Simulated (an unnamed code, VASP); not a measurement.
# One calculation of TaSi2, two programs

INCAR

```
  PREC = Accurate
  ENCUT = 600
  EDIFF = 1E-6
  ISMEAR = -1
  SIGMA = 0.1
  LREAL = F
  LASPH = T
  NELM = 60
  ALGO = Normal
  ISIF = 3
  LWAVE = F
  LCHARG = F
  IBRION = 2
  NSW = 80
  EDIFFG = -0.01
```

File KPOINTS:

```
regular mesh
0
Gamma
  8 8 5
```

File POSCAR:

```
TaSi2
1.0
    4.7800000000      0.0000000000      0.0000000000
   -2.3900000000      4.1396014300      0.0000000000
    0.0000000000      0.0000000000      6.5640000000
Ta Si
3 6
Direct
    0.5000000000      0.0000000000      0.5000000000
    0.5000000000      0.5000000000      0.8333333300
    0.0000000000      0.5000000000      0.1666666700
    0.1666500000      0.3333000000      0.5000000000
    0.8333500000      0.1666500000      0.8333333300
    0.6667000000      0.8333500000      0.1666666700
    0.8333500000      0.6667000000      0.5000000000
    0.1666500000      0.8333500000      0.8333333300
    0.3333000000      0.1666500000      0.1666666700
```

Input for the unnamed code:

```yaml
crystal:
  lattice:
    - [4.78, 0.0, 0.0]
    - [-2.39, 4.13960143, 0.0]
    - [0.0, 0.0, 6.564]
  atoms:
    - { symbol: Ta, position: [0.5, 0.0, 0.5] }
    - { symbol: Ta, position: [0.5, 0.5, 0.83333333] }
    - { symbol: Ta, position: [0.0, 0.5, 0.16666667] }
    - { symbol: Si, position: [0.16665, 0.3333, 0.5] }
    - { symbol: Si, position: [0.83335, 0.16665, 0.83333333] }
    - { symbol: Si, position: [0.6667, 0.83335, 0.16666667] }
    - { symbol: Si, position: [0.83335, 0.6667, 0.5] }
    - { symbol: Si, position: [0.16665, 0.83335, 0.83333333] }
    - { symbol: Si, position: [0.3333, 0.16665, 0.16666667] }
  symmetry: { tolerance: 0.0003 }
hamiltonian:
  xc: lda
  pseudopotentials: { kind: paw, paw: { folder: soft_1 } }
basis:
  ecutwfc: 420
magnetization:
  spin_polarized: false
scf:
  occupations: { method: fermi_dirac, width: 0.1 }
kpoints:
  mp_grid: { grid: [8, 8, 5], shift: [0, 0, 0] }
output:
  forces: true
  stress: true
  eigenvalues: true
relax:
  max_steps: 60
  cell: {}
```

Alike in both runs: task relaxation of cell and atoms; functional LDA; k mesh 8 × 8 × 5; occupations fermi-dirac, width 0.1 eV; no spin polarisation.

|  | VASP | unnamed code |
| --- | --- | --- |
| version | VASP 6.6.1 | unnamed code |
| potentials or method | VASP PAW LDA potentials, release 64 (Ta_pv, Si) | PAW plane waves |
| plane-wave cutoff (eV) | 600 | 420 |
| valence electrons in the cell | 57 | 63 |

```csv
,VASP,unnamed code,unnamed code less VASP
"gap on the k mesh at the Fermi level, each at its own relaxed structure (eV)",none,none,-
relaxed volume (Å³/atom),14.09,14.06,-0.038
relaxed length of the cell vector where the two differ most in proportion (Å),4.739,4.734,-0.0046
```

The unnamed code warns that its potentials were made for another functional, while VASP's fit it. LDA's correlation is that of Perdew and Zunger in VASP and of Perdew and Wang (1992) in the unnamed code. A gap of «none» marks a metal or a gap that the smearing closes. VASP's potentials hold 57 valence electrons a cell and the unnamed code's 63, so a difference there can come from the potentials and not from the codes.

Neither program's run includes spin-orbit coupling.

How long it took:

|  | unnamed code | VASP |
| --- | --- | --- |
| wall time | 18 s | not given |
| run on | 4 threads | 1 core |
| processor | Arm Neoverse V2 | Intel Xeon Platinum 8488C (Sapphire Rapids) |
| launch command | `dft run input.yaml --threads 4 --pin off --max-ram 10240MiB --backend cpu --events-out ev --progress --plain --runs-dir out` | `mpirun -np 1 vasp_std > vasp.out` |

Each run was timed once on a shared host, so it is rough. The unnamed code's time covers its whole relaxation, of 5 steps. The unnamed code was a development build. These times show the scale of the cost.
